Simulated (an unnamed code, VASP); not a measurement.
# YTl in VASP and in the unnamed code

Contents of INCAR:

```
PREC = Accurate ; ENCUT = 520
EDIFF = 1E-8 ; ISMEAR = -1
SIGMA = 0.08 ; LREAL = False
LASPH = True ; NELM = 60
ALGO = Normal ; ISIF = 2
LWAVE = False ; LCHARG = False
LEFG = True ; NBANDS = 19
```

The input KPOINTS:

```
regular mesh
0
Gamma
  11 11 11
```

The input POSCAR:

```
YTl
1.0
    3.7510000000      0.0000000000      0.0000000000
    0.0000000000      3.7510000000      0.0000000000
    0.0000000000      0.0000000000      3.7885100000
Y Tl
1 1
Direct
    0.5000000000      0.5000000000      0.5000000000
    0.0000000000      0.0000000000      0.0000000000
```

Input for the unnamed code:

```yaml
crystal:
  lattice:
    - [3.751, 0.0, 0.0]
    - [0.0, 3.751, 0.0]
    - [0.0, 0.0, 3.78851]
  atoms:
    - { symbol: "Y", position: [0.5, 0.5, 0.5] }
    - { symbol: Tl, position: [0.0, 0.0, 0.0] }
kpoints:
  mp_grid: { grid: [11, 11, 11] }
scf:
  occupations: { method: fermi_dirac, width: 0.08 }
hamiltonian:
  xc: lda
  pseudopotentials: { kind: all_electron, datasets: crystal }
output:
  forces: true
  stress: true
  eigenvalues: true
  efg: { contact_densities: true }
```

Change from the starting cell: zz strain of +1 %, crystal datasets.

Alike in both runs: task electric field gradients; functional LDA; k mesh 11 × 11 × 11; occupations fermi-dirac, width 0.08 eV; no spin polarisation.

|  | VASP | unnamed code |
| --- | --- | --- |
| version | VASP 6.6.1 | unnamed code |
| potentials or method | VASP PAW LDA potentials, release 64 (Y_sv, Tl_d), cutoff 520 eV | all-electron PAW with datasets made for the crystal, scalar-relativistic |

|  | VASP | unnamed code | unnamed code less VASP |
| --- | --- | --- | --- |
| pressure (GPa) | -3.5 | -3.5 | -0.05 |
| traceless stress, the component that is largest in VASP (GPa) | -0.08 | -0.08 | +0.001 |
| size of Vzz on the site where it differs most (V/Å²) | 0.7 | 0.9 | +0.20 |

LDA's correlation is that of Perdew and Zunger in VASP and of Perdew and Wang (1992) in the unnamed code. The unnamed code ran all-electron here, and VASP with PAW potentials.

Spin-orbit coupling is off throughout.

Run times:

- unnamed code: 10 s of wall time on 1 thread of an Arm Neoverse V2, started by `dft run input.yaml --threads 1 --pin off --max-ram 3072MiB --backend cpu --events-out ev --progress --plain --runs-dir out`.

Each time is that of a single run on a shared host, so it is rough. A time includes anything else that the run computed. The unnamed code was a development build. These times show the scale of the cost.
